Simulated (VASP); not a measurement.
A run of VASP 6.6.1 is set up as follows.

The input POSCAR:

```
GaAs
1.0
    0.0000000000      2.9464084993      2.7338352897
    2.9464084993      0.0000000000      2.7338352897
    2.9464084993      2.9464084993      0.0000000000
Ga As
1 1
Direct
    0.0000000000      0.0000000000      0.0000000000
    0.2500000000      0.2500000000      0.2500000000
```

File INCAR.step1:

```
SYSTEM = GaAs
ALGO = Normal
EDIFF = 1E-4
ENCUT = 520
GGA = PE
GGA_COMPAT = .FALSE.
ISMEAR = -1
LASPH = .TRUE.
LCHARG = .FALSE.
LREAL = .FALSE.
LSORBIT = .TRUE.
LWAVE = .TRUE.
MAGMOM = 0 0 0 0 0 0
NBANDS = 30
NELM = 150
PREC = Accurate
SIGMA = 0.02
```

INCAR.step2

```
SYSTEM = GaAs
ALGO = Normal
EDIFF = 1E-7
ENCUT = 520
GGA_COMPAT = .FALSE.
ISIF = 2
ISMEAR = -1
ISTART = 1
LASPH = .TRUE.
LCHARG = .FALSE.
LMIXTAU = .TRUE.
LORBIT = 11
LORBMOM = .TRUE.
LREAL = .FALSE.
LSORBIT = .TRUE.
LWAVE = .FALSE.
MAGMOM = 0 0 0 0 0 0
METAGGA = R2SCAN
NBANDS = 30
NELM = 150
PREC = Accurate
SIGMA = 0.02
```

Contents of KPOINTS:

```
k-points
0
G
  8 8 8
  0 0 0
```

Potentials or basis: VASP PAW PBE potentials, release 64 (Ga_d, As).

Run with:

```sh
$ cat potpaw_PBE.64/Ga_d/POTCAR potpaw_PBE.64/As/POTCAR > POTCAR
$ cp INCAR.step1 INCAR
$ mpirun -np 1 vasp_ncl > vasp.out
$ cp INCAR.step2 INCAR
$ mpirun -np 1 vasp_ncl > vasp.out
```

Question: Estimate the net moment.

Answer: 0.00 μB per cell.

Question: Predict the pressure.

Answer: -2.8 GPa.

Moments on the atoms (μB; x, y, z):
```
Ga  0.00 0.00 0.00
As  0.00 0.00 0.00
```

Caveat: the cell differs from its parent crystal (epitaxial xy strain +4.0%); the PAW data sets were made with another functional, which shifts forces and pressure a little.

The r2SCAN single point with spin-orbit coupling behind this (2 atoms in its input) took 21 min on one MPI rank of Intel Xeon Platinum 8275CL (Skylake/Cascade Lake). The host was shared, so the time is rough.
